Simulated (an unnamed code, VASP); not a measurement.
## Bi: VASP beside the unnamed code

File INCAR:

```
SYSTEM = Bi
  ALGO = Normal
  EDIFF = 1E-6
  ENCUT = 500
  GGA = PE
  GGA_COMPAT = .FALSE.
  ISIF = 2
  ISMEAR = 0
  LASPH = .TRUE.
  LCHARG = .FALSE.
  LREAL = .FALSE.
  LWAVE = .FALSE.
  NBANDS = 70
  NELM = 120
  PREC = Accurate
  SIGMA = 0.2
```

KPOINTS

```
k-points
0
G
  6 3 3
  0 0 0
```

Contents of POSCAR:

```
Bi
1.0
    0.0000000000      0.0000000000      3.3662960728
   10.9356682268      0.0000000000      0.0000000000
   -5.4678341134      9.4705664918      0.0000000000
Bi
8
Direct
    0.5000000000      0.1666666667      0.3333333333
    0.5000000000      0.1666666667      0.8333333333
    0.5000000000      0.6666666667      0.3333333333
    0.5000000000      0.6666666667      0.8333333333
    0.5000000000      0.3333333333      0.1666666667
    0.5000000000      0.3333333333      0.6666666667
    0.5000000000      0.8333333333      0.1666666667
    0.5000000000      0.8333333333      0.6666666667
```

Input for the unnamed code:

```yaml
crystal:
  lattice:
    - [0.0, 0.0, 3.3662960728]
    - [10.9356682268, 0.0, 0.0]
    - [-5.4678341134, 9.4705664918, 0.0]
  atoms:
    - { symbol: Bi, position: [0.5, 0.1666666667, 0.3333333333] }
    - { symbol: Bi, position: [0.5, 0.1666666667, 0.8333333333] }
    - { symbol: Bi, position: [0.5, 0.6666666667, 0.3333333333] }
    - { symbol: Bi, position: [0.5, 0.6666666667, 0.8333333333] }
    - { symbol: Bi, position: [0.5, 0.3333333333, 0.1666666667] }
    - { symbol: Bi, position: [0.5, 0.3333333333, 0.6666666667] }
    - { symbol: Bi, position: [0.5, 0.8333333333, 0.1666666667] }
    - { symbol: Bi, position: [0.5, 0.8333333333, 0.6666666667] }
basis:
  ecutwfc: 420
kpoints:
  mp_grid: { grid: [6, 3, 3] }
hamiltonian:
  xc: pbe
scf:
  occupations: { method: gaussian, width: 0.2 }
  lower_state_search: "off"
output:
  forces: true
  stress: true
  eigenvalues: true
```

Alike in both runs: task single point; functional PBE; k mesh 6 × 3 × 3; occupations gaussian, width 0.2 eV; no spin polarisation.

|  | VASP | unnamed code |
| --- | --- | --- |
| version | VASP 6.6.1 | unnamed code |
| potentials or method | VASP PAW PBE potentials, release 64 (Bi_d) | scalar-relativistic, plane waves, PAW |
| plane-wave cutoff (eV) | 500 | 420 |
| valence electrons in the cell | 120 | 120 |

```csv
,VASP,unnamed code,unnamed code less VASP
gap on the k mesh at the Fermi level (eV),none,none,-
pressure (GPa),0.1,0.1,+0.05
"traceless stress, the component that is largest in VASP (GPa)",-2.35,-2.35,-0.004
```

A gap of «none» marks a metal or a gap that the smearing closes.

Neither program's run includes spin-orbit coupling.

Run times:

|  | VASP | unnamed code |
| --- | --- | --- |
| wall time | not given | 23 s |
| run on | 1 core | 1 thread |
| processor | virtual AMD Turin | Intel Xeon at 2.5 GHz (Skylake/Cascade Lake) |
| launch command | `mpirun -np 1 vasp_std > vasp.out` | `dft run input.yaml --threads 1 --pin off --max-ram 2560MiB --backend cpu --events-out ev --progress --plain --runs-dir out` |

Each time is that of a single run on a shared host, so it is rough. A run may also have computed things that aren't shown. The unnamed code was a development build. These times show the scale of the cost.
